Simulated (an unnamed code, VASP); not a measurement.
**Two plane-wave programs on BiCl3O**

```
Bi Cl O
1.0
     5.38460    0.00000    0.00000
     0.00000    5.38460    0.00000
     0.00000    0.00000    5.38460
Bi Cl O
1 3 1
Direct
  0.50000 0.50000 0.50000
  0.00000 0.50000 0.50000
  0.50000 0.00000 0.50000
  0.50000 0.50000 0.00000
  0.00000 0.00000 0.00000
```

Change from the starting cell: species swapped into the CeBPd3 type (Pm-3m, No. 221).

Alike in both runs: functional PBE; k mesh 4 × 4 × 4; occupations gaussian, width 0.1 eV; no spin polarisation.

The unnamed code relaxed the structure, and its values are those at the end. VASP's run is a single point on that final structure, the one shown.

```csv
,VASP,unnamed code
version,VASP 6.6.1,unnamed code
potentials or method,"VASP PAW PBE potentials, release 64 (Bi_d, Cl, O)","scalar-relativistic, plane waves, PAW"
plane-wave cutoff (eV),520,420
valence electrons in the cell,42,42
```

|  | VASP | unnamed code | unnamed code less VASP |
| --- | --- | --- | --- |
| gap on the k mesh at the Fermi level (eV) | none | none | - |
| pressure (GPa) | 0.2 | 0.3 | +0.09 |

A gap of «none» marks a metal or a gap that the smearing closes.

Neither program's run includes spin-orbit coupling.

Time and hardware:

|  | unnamed code | VASP |
| --- | --- | --- |
| wall time | 11 s | not given |
| run on | 1 thread | 1 core |
| processor | Intel Xeon 6975P-C (Granite Rapids) | Intel Xeon Platinum 8259CL (Skylake/Cascade Lake) |
| launch command | `dft run input.yaml --threads 1 --pin off --max-ram 2048MiB --backend cpu --events-out ev --progress --plain --runs-dir out` | `mpirun -np 1 vasp_std > vasp.out` |

Each run was timed once on a shared host, so it is rough. The unnamed code's time covers its whole relaxation, of 7 steps. The unnamed code was a development build. These times show the scale of the cost.
